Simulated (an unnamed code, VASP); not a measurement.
# One calculation of BeMo, two programs

```
CELL_PARAMETERS angstrom
0.00000 2.31830 2.31830
2.31830 0.00000 2.31830
2.31830 2.31830 0.00000
ATOMIC_POSITIONS crystal
Be 0.00000 0.00000 0.00000
Mo 0.75000 0.75000 0.75000
```

Alike in both runs: task relaxation of cell and atoms; functional PBE; k mesh 6 × 6 × 6; occupations gaussian, width 0.1 eV; no spin polarisation.

|  | VASP | unnamed code |
| --- | --- | --- |
| version | VASP 6.6.1 | unnamed code |
| potentials or method | VASP PAW PBE potentials, release 64 (Be, Mo_sv), cutoff 600 eV | scalar-relativistic, plane waves, PAW |
| valence electrons in the cell | 16 | 16 |

The unnamed code gave:

* gap on the k mesh at the Fermi level, each at its own relaxed structure (eV): none
* relaxed volume (Å³/atom): 15.91
* relaxed cell length with the largest relative difference (Å): 3.557

Q: What did VASP give for the same quantities?

A: gap on the k mesh at the Fermi level, each at its own relaxed structure (eV): none; relaxed volume (Å³/atom): 15.96; relaxed cell length with the largest relative difference (Å): 3.560.

A gap of «none» marks a metal or a gap that the smearing closes.

The k mesh is coarse, so the values compare programs but aren't converged. Noted on VASP's run: the volume moved by over 15 %.

Cost of the runs:

- unnamed code: 9 s of wall time on 1 thread of an Arm Neoverse N1, started by `dft run input.yaml --threads 1 --pin off --max-ram 2560MiB --backend cpu --events-out ev --progress --plain --runs-dir out`.

Each run was timed once on a shared host, so it is rough. The unnamed code's time covers its whole relaxation, of 7 steps. The unnamed code was a development build.
